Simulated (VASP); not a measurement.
Pt: relaxation of cell and atoms with PBEsol

The system is Pt.

```
Pt
1.0
     0.00000    1.95969    1.95969
     1.95969    0.00000    1.95969
     1.95969    1.95969    0.00000
Pt
1
Direct
  0.00000 0.00000 0.00000
```

```
Program                : VASP 6.6.1
Task                   : relaxation of cell and atoms
Functional             : PBEsol
Potentials or basis    : VASP PAW PBE potentials, release 64 (Pt)
Cutoff                 : 500 eV
k mesh                 : 17 × 17 × 17
Occupations            : fermi-dirac, width 0.1 eV
Spin                   : no spin polarisation
Dipole correction      : no
Further INCAR settings : ALGO = Normal; EDIFF = 1e-07; IBRION = 2; EDIFFG = -0.005; NSW = 60; ISIF = 3
```

```
Relaxed volume                        : 15.03 Å³/atom
Relaxed cell                          : a = 2.770 Å, b = 2.770 Å, c = 2.770 Å, α = 60.00°, β = 60.00°, γ = 60.00°
Space group after relaxing (to 0.1 Å) : Fm-3m (No. 225)
Energy gained by relaxing             : 0.0 meV/atom
Ionic steps                           : 3
Pressure after relaxing               : 0.0 GPa
Band gap on the k mesh                : zero (bands 5 and 6 overlap by 2.19 eV)
```

Final structure:
```cif
data_structure
_symmetry_space_group_name_H-M 'P 1'
_symmetry_Int_Tables_number 1
_cell_length_a 2.7703
_cell_length_b 2.7703
_cell_length_c 2.7703
_cell_angle_alpha 60.000
_cell_angle_beta 60.000
_cell_angle_gamma 60.000
_cell_volume 15.03
loop_
_atom_site_label
_atom_site_type_symbol
_atom_site_fract_x
_atom_site_fract_y
_atom_site_fract_z
_atom_site_occupancy
Pt1 Pt 0.00000 0.00000 0.00000 1
```

Levels at points of the mesh, in eV from the Fermi level:
```csv
k point,band 2,band 3,band 4,band 5,band 6,band 7,band 8,band 9
"(0.00, 0.00, 0.00)",-3.84,-3.84,-3.84,-1.65,-1.65,14.60,19.58,19.58
```

Run time: 27 s on 1 thread of Intel Xeon 8481C (shared host), peak memory 0.15 GiB.

Caveat: the PAW data sets were made with another functional, which shifts forces and pressure a little; spin-orbit coupling is left out, which moves the levels of the heavy elements.
